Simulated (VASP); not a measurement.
# CrRh3 (Pm-3m) in VASP: single point with LDA

Aim: the single point of CrRh3 with LDA.

Everything below comes from runs of VASP 6.6.1. Logs are shortened: lines on timing, memory, paths and dates and some standing lists are left out, and cuts for length are marked.

## (1) The cell of the first run

Symmetry: Pm-3m, No. 221, cubic system. The conventional cell has a = 3.791 Å, b = 3.791 Å, c = 3.791 Å, α = 90.00°, β = 90.00°, γ = 90.00°. Cr (site symmetry m-3m) has 12 Rh at 2.68 Å within 3.5 Å. Rh (site symmetry 4/mmm) has 4 Cr at 2.68 Å and 8 Rh at 2.68 Å within 3.5 Å.

## (2) Single point, LDA, non-collinear spin, typed start

File INCAR:

```
ALGO = Normal
EDIFF = 1E-7
ENCUT = 520
ISIF = 2
ISMEAR = -1
LASPH = T
LCHARG = F
LMAXMIX = 4
LNONCOLLINEAR = T
LORBIT = 11
LREAL = F
LWAVE = F
MAGMOM = 0 0 1.6 0 0 0.2 0 0 0.2 0 0 0.2
NBANDS = 71
NELM = 150
PREC = Accurate
SIGMA = 0.05
```

File KPOINTS:

```
k-points
0
Gamma
  8 8 8
```

File POSCAR:

```
CrRh3
1.0
    3.7905530633      0.0000000000      0.0000000000
    0.0000000000      3.7905530633      0.0000000000
    0.0000000000      0.0000000000      3.7905530633
Cr Rh
1 3
Direct
    0.0000000000      0.0000000000      0.0000000000
    0.0000000000      0.5000000000      0.5000000000
    0.5000000000      0.5000000000      0.0000000000
    0.5000000000      0.0000000000      0.5000000000
```

Potentials or basis: VASP PAW LDA potentials, release 64 (Cr_pv, Rh_pv).

Started as:

```bash
cat potpaw_LDA.64/Cr_pv/POTCAR potpaw_LDA.64/Rh_pv/POTCAR > POTCAR
mpirun -np 1 vasp_ncl > vasp.out
```

OUTCAR:

```text
EDIFF = 1E-7
   ENCUT = 520
   ISIF = 2
   ISMEAR = -1
   LASPH = T
   LNONCOLLINEAR = T
   LORBIT = 11
   LREAL = F
   NELM = 150
   PREC = Accurate

 ion  position               nearest neighbor table
   1  0.000  0.000  0.000-   2 2.68   3 2.68   4 2.68   2 2.68   4 2.68   2 2.68   3 2.68   2 2.68
                             3 2.68   4 2.68   4 2.68   3 2.68
   2  0.000  0.500  0.500-   1 2.68   3 2.68   4 2.68   1 2.68   3 2.68   1 2.68   4 2.68   1 2.68
                             3 2.68   4 2.68   3 2.68   4 2.68
   3  0.500  0.500  0.000-   1 2.68   2 2.68   4 2.68   2 2.68   4 2.68   1 2.68   4 2.68   4 2.68
                             1 2.68   2 2.68   2 2.68   1 2.68
   4  0.500  0.000  0.500-   1 2.68   2 2.68   3 2.68   1 2.68   3 2.68   2 2.68   3 2.68   3 2.68
                             1 2.68   2 2.68   1 2.68   2 2.68

  LATTYP: Found a simple cubic cell.
 ALAT       =     3.7905530633

  Lattice vectors:

 A1 = (   3.7905530633,   0.0000000000,   0.0000000000)
 A2 = (   0.0000000000,   3.7905530633,   0.0000000000)
 A3 = (   0.0000000000,   0.0000000000,   3.7905530633)

Analysis of symmetry for initial positions (statically):
=====================================================================
 Subroutine PRICEL returns:
 Original cell was already a primitive cell.

 Routine SETGRP: Setting up the symmetry group for a
 simple cubic supercell.

 Subroutine GETGRP returns: Found 48 space group operations
 (whereof 48 operations were pure point group operations)
 out of a pool of 48 trial point group operations.

The static configuration has the point symmetry O_h .

Analysis of symmetry for dynamics (positions and initial velocities):
=====================================================================
 Subroutine PRICEL returns:
 Original cell was already a primitive cell.

 Routine SETGRP: Setting up the symmetry group for a
 simple cubic supercell.

 Subroutine GETGRP returns: Found 48 space group operations
 (whereof 48 operations were pure point group operations)
 out of a pool of 48 trial point group operations.

The dynamic configuration has the point symmetry O_h .

Analysis of structural, dynamic, and magnetic symmetry:
=====================================================================
 Subroutine PRICEL returns:
 Original cell was already a primitive cell.

 Routine SETGRP: Setting up the symmetry group for a
 simple cubic supercell.

 Subroutine GETGRP returns: Found  8 space group operations
 (whereof  8 operations were pure point group operations)
 out of a pool of 48 trial point group operations.

The overall configuration has the point symmetry C_4h.

 Subroutine INISYM returns: Found  8 space group operations
 (whereof  8 operations are pure point group operations),
 and found     1 'primitive' translations

----------------------------------------------------------------------------------------

                                     Primitive cell

  volume of cell :      54.4638

  direct lattice vectors                    reciprocal lattice vectors
     3.790553063  0.000000000  0.000000000     0.263813745  0.000000000  0.000000000
     0.000000000  3.790553063  0.000000000     0.000000000  0.263813745  0.000000000
     0.000000000  0.000000000  3.790553063     0.000000000  0.000000000  0.263813745

  length of vectors
     3.790553063  3.790553063  3.790553063     0.263813745  0.263813745  0.263813745

  position of ions in fractional coordinates (direct lattice)
     0.000000000  0.000000000  0.000000000
     0.000000000  0.500000000  0.500000000
     0.500000000  0.500000000  0.000000000
     0.500000000  0.000000000  0.500000000

  ion indices of the primitive-cell ions
   primitive index   ion index
                 1           1
                 2           2
                 3           3
                 4           4

----------------------------------------------------------------------------------------

 KPOINTS: k-points

Automatic generation of k-mesh.
 Grid dimensions read from file:
 generate k-points for:    8    8    8

 Generating k-lattice:

  Cartesian coordinates                     Fractional coordinates (reciprocal lattice)
     0.032976718  0.000000000  0.000000000     0.125000000  0.000000000  0.000000000
     0.000000000  0.032976718  0.000000000     0.000000000  0.125000000  0.000000000
     0.000000000  0.000000000  0.032976718     0.000000000  0.000000000  0.125000000

  Length of vectors
     0.032976718  0.032976718  0.032976718

  Shift w.r.t. Gamma in fractional coordinates (k-lattice)
     0.000000000  0.000000000  0.000000000

 Subroutine IBZKPT returns following result:
 ===========================================

 Found     90 irreducible k-points:

 Following reciprocal coordinates:
            Coordinates               Weight
  0.000000  0.000000  0.000000      1.000000
  0.125000  0.000000  0.000000      4.000000
  0.000000  0.000000  0.125000      2.000000
  0.250000  0.000000  0.000000      4.000000
  0.000000  0.000000  0.250000      2.000000
  0.375000  0.000000  0.000000      4.000000
[... 16 lines left out ...]
  0.250000  0.250000  0.000000      4.000000
  0.000000  0.250000  0.250000      8.000000
 [... further k-points ...]
   k-points           NKPTS =     90   k-points in BZ     NKDIM =     90   number of bands    NBANDS=     71
   number of dos      NEDOS =    301   number of ions     NIONS =      4
   total plane-waves  NPLWV =  21952
   dimension x,y,z NGX =    28 NGY =   28 NGZ =   28
   dimension x,y,z NGXF=    56 NGYF=   56 NGZF=   56
   ions per type =               1   3
   NGX,Y,Z   is equivalent  to a cutoff of  12.28, 12.28, 12.28 a.u.
   NGXF,Y,Z  is equivalent  to a cutoff of  24.56, 24.56, 24.56 a.u.
 SYSTEM =  unknown system
   PREC   = accura    normal or accurate (medium, high low for compatibility)
   ISTART =      0    job   : 0-new  1-cont  2-samecut
   ICHARG =      2    charge: 1-file 2-atom 10-const
   ISPIN  =      1    spin polarized calculation?
   LNONCOLLINEAR =      T non collinear calculations
   LSORBIT =      F    spin-orbit coupling
   LASPH  =      T    aspherical Exc in radial PAW
   ENCUT  =  520.0 eV  38.22 Ry    6.18 a.u.   7.05  7.05  7.05*2*pi/ulx,y,z
   NELM   =    150;   NELMIN=  2; NELMDL= -5     # of ELM steps
   EDIFF  = 0.1E-06   stopping-criterion for ELM
   LREAL  =      F    real-space projection
   EDIFFG = 0.1E-05   stopping-criterion for IOM
   NSW    =      0    number of steps for IOM
   IBRION =     -1    ionic relax: 0-MD 1-quasi-New 2-CG
   NFREE  =      0    steps in history (QN), initial steepest desc. (CG)
   ISIF   =      2    stress and relaxation
   ISYM   =      2    0-nonsym 1-usesym 2-fastsym
   POTIM  = 0.5000    time-step for ionic-motion
   TEBEG  =    0.0;   TEEND  =   0.0 temperature during run
   PSTRESS=    0.0 pullay stress
   NELECT =      57.0000    total number of electrons
   NUPDOWN=      -1.0000    fix difference up-down
   EMIN   =  10.00;   EMAX   =-10.00  energy-range for DOS
   EFERMI =   0.00;   METHOD = LEGACY
   ISMEAR =    -1;   SIGMA  =   0.05  broadening in eV -4-tet -1-fermi 0-gaus
   EFERMI_NEDOS =   21; number of points for ismear=-14 and -15
   IALGO  =     38    algorithm
   IMIX   =      4    mixing-type and parameters
     AMIX     =   0.40;   BMIX     =  1.00
     AMIX_MAG =   1.60;   BMIX_MAG =  1.00
  volume/ion in A,a.u.               =      13.62        91.88
  Fermi-wavevector in a.u.,A,eV,Ry     =   1.662126  3.140962 37.588297  2.762662
  Thomas-Fermi vector in A             =   2.749070
   LORBIT       =     11    0 simple, 1 ext, 2 COOP (PROOUT), +10 PAW based schemes
   GGA     = CA    functional components
   LHFCALC =     F    Hartree Fock is set to
   AEXX    =    0.0000 exact exchange contribution
   IVDW    =     0    specifies the selected vdW correction
   LEPSILON=     F    determine dielectric tensor
   LRPA    =     F    only Hartree local field effects (RPA)
  energy-cutoff  :      520.00
  volume of cell :       54.46
 maximum number of plane-waves:      2984
   NGX = 15   NGY = 15   NGZ = 15

 number of electron      57.0000030 magnetization      -0.0000000     -0.0000000     -0.1062464

 number of electron      57.0000025 magnetization       0.0000000      0.0000000      0.0056021

 number of electron      57.0000025 magnetization       0.0000000     -0.0000000     -0.0024247

 number of electron      57.0000025 magnetization       0.0000000     -0.0000000      0.0000526

 Free energy of the ion-electron system (eV)
  ---------------------------------------------------
  ext. energy  EPLUGINS =         0.00000000
  ---------------------------------------------------
  free energy    TOTEN  =       -36.78588423 eV

  energy without entropy =      -36.73501229  energy(sigma->0) =      -36.76044826

 E-fermi :  11.0842     XC(G=0): -14.0789

 val. band max:       11.0821826239   @ k =   0.3750   0.0000   0.0000
 cond. band min:      11.0943855077   @ k =   0.1250   0.0000   0.5000
 fundamental gap:      0.0122028838
 Fermi energy:        11.0842093367

 k-point     1 :       0.0000    0.0000    0.0000
  band No.  band energies     occupation
      1     -35.6527      1.00000
      2     -35.6527      1.00000
      3     -35.6527      1.00000
      4     -35.6527      1.00000
      5     -35.6527      1.00000
      6     -35.6527      1.00000
[... 61 lines left out ...]
     68      14.2052      0.00000
     69      14.2052      0.00000

 k-point     2 :       0.1250    0.0000    0.0000
  band No.  band energies     occupation
      1     -35.6410      1.00000
      2     -35.6410      1.00000
      3     -35.6410      1.00000
      4     -35.6410      1.00000
      5     -35.6339      1.00000
      6     -35.6339      1.00000
[... 61 lines left out ...]
     68      13.4326      0.00000
     69      15.2250      0.00000

 k-point     3 :       0.0000    0.0000    0.1250
  band No.  band energies     occupation
      1     -35.6410      1.00000
      2     -35.6410      1.00000
      3     -35.6410      1.00000
      4     -35.6410      1.00000
      5     -35.6339      1.00000
      6     -35.6339      1.00000
[... 1501 lines left out ...]
     68      14.4412      0.00000
     69      14.4571      0.00000

 k-point    24 :       0.0000    0.2500    0.2500
  band No.  band energies     occupation
      1     -35.6259      1.00000
      2     -35.6259      1.00000
      3     -35.5640      1.00000
      4     -35.5640      1.00000
      5     -35.4936      1.00000
      6     -35.4936      1.00000
[... 61 lines left out ...]
     68      14.4412      0.00000
     69      14.4571      0.00000

 [... further k-points ...]

 [bands above 69 left out]

------------------------ aborting loop because EDIFF is reached ----------------------------------------

  FORCE on cell =-STRESS in cart. coord.  units (eV):
  Direction    XX          YY          ZZ          XY          YZ          ZX
  --------------------------------------------------------------------------------------
  -------------------------------------------------------------------------------------
  Total       -6.1943793     -6.1943793     -6.1943886     -0.0000000      0.0000000      0.0000000
  in kB     -182.2219278   -182.2219278   -182.2222006     -0.0000007      0.0000000      0.0000000
  external PRESSURE =    -182.2220187 kB  Pullay stress =       0.0000000 kB

 VOLUME and BASIS-vectors are now :
 -----------------------------------------------------------------------------
  energy-cutoff  :      520.00
  volume of cell :       54.46
      direct lattice vectors                 reciprocal lattice vectors
     3.790553063  0.000000000  0.000000000     0.263813745  0.000000000  0.000000000
     0.000000000  3.790553063  0.000000000     0.000000000  0.263813745  0.000000000
     0.000000000  0.000000000  3.790553063     0.000000000  0.000000000  0.263813745

 POSITION                                       TOTAL-FORCE (eV/Angst)
 -----------------------------------------------------------------------------------
      0.00000      0.00000      0.00000         0.000000      0.000000      0.000000
      0.00000      1.89528      1.89528         0.000000      0.000000      0.000000
      1.89528      1.89528      0.00000         0.000000      0.000000      0.000000
      1.89528      0.00000      1.89528         0.000000      0.000000      0.000000
 -----------------------------------------------------------------------------------
    total drift:                                0.000000      0.000000      0.000000

  FREE ENERGIE OF THE ION-ELECTRON SYSTEM (eV)
  ---------------------------------------------------
  free  energy   TOTEN  =       -36.7858842272 eV

  energy  without entropy=      -36.7350122878  energy(sigma->0) =      -36.76044826

 total charge

# of ion       s       p       d       tot
------------------------------------------
    1        0.362   6.290   4.063  10.715
    2        0.430   6.316   7.071  13.817
    3        0.430   6.316   7.071  13.817
    4        0.430   6.316   7.071  13.817
--------------------------------------------------
tot          1.650  25.239  25.276  52.165

 magnetization (x)

# of ion       s       p       d       tot
------------------------------------------
    1       -0.000   0.000   0.000  -0.000
    2       -0.000   0.000   0.000  -0.000
    3       -0.000  -0.000  -0.000  -0.000
    4        0.000   0.000   0.000   0.000
--------------------------------------------------
tot         -0.000  -0.000   0.000  -0.000

 magnetization (y)

# of ion       s       p       d       tot
------------------------------------------
    1       -0.000  -0.000   0.000  -0.000
    2        0.000   0.000  -0.000   0.000
    3        0.000  -0.000   0.000  -0.000
    4        0.000   0.000   0.000   0.000
--------------------------------------------------
tot         -0.000   0.000   0.000  -0.000

 magnetization (z)

# of ion       s       p       d       tot
------------------------------------------
    1        0.000   0.000   0.000   0.000
    2       -0.000  -0.000  -0.000  -0.000
    3       -0.000   0.000  -0.000  -0.000
    4       -0.000  -0.000  -0.000  -0.000
--------------------------------------------------
tot          0.000   0.000   0.000   0.000
```

Run time: 23 min. Hardware: 1 thread of AMD EPYC (Zen 3), shared host; peak memory 0.51 GiB.

Results:

| Item | Value |
| --- | --- |
| Free energy | -36.7859 eV |
| Pressure | -18.2 GPa |
| Band gap on the k mesh | zero (bands 57 and 58 overlap by 2.06 eV) |
| Net moment | 0.00 μB per cell |
| Valence electrons inside the program's atomic spheres | Cr 10.71; Rh 13.82 |

Levels at points of the mesh, in eV from the Fermi level:
| k point | band 55 | band 56 | band 57 | band 58 | band 59 | band 60 | band 61 | band 62 |
| --- | --- | --- | --- | --- | --- | --- | --- | --- |
| (0.00, 0.00, 0.00) | 1.07 | 1.07 | 1.07 | 1.07 | 1.07 | 1.07 | 1.49 | 1.49 |
| (0.50, 0.00, 0.00) | -0.34 | -0.34 | -0.34 | -0.34 | -0.18 | -0.18 | -0.05 | -0.05 |
| (0.00, 0.00, 0.50) | -0.34 | -0.34 | -0.34 | -0.34 | -0.18 | -0.18 | -0.05 | -0.05 |
| (0.50, 0.50, 0.00) | -1.07 | -1.07 | -0.99 | -0.99 | -0.24 | -0.23 | -0.06 | -0.06 |
| (0.00, 0.50, 0.50) | -1.07 | -1.07 | -0.99 | -0.99 | -0.24 | -0.23 | -0.06 | -0.06 |
| (0.50, 0.50, 0.50) | 0.64 | 0.64 | 0.64 | 0.64 | 0.64 | 0.64 | 0.82 | 0.82 |

Moments on the atoms (μB; x, y, z):
```
Cr  0.00 0.00 0.00
Rh  0.00 0.00 0.00
Rh  0.00 0.00 0.00
Rh  0.00 0.00 0.00
```

Caveat: the cell stands under tension.
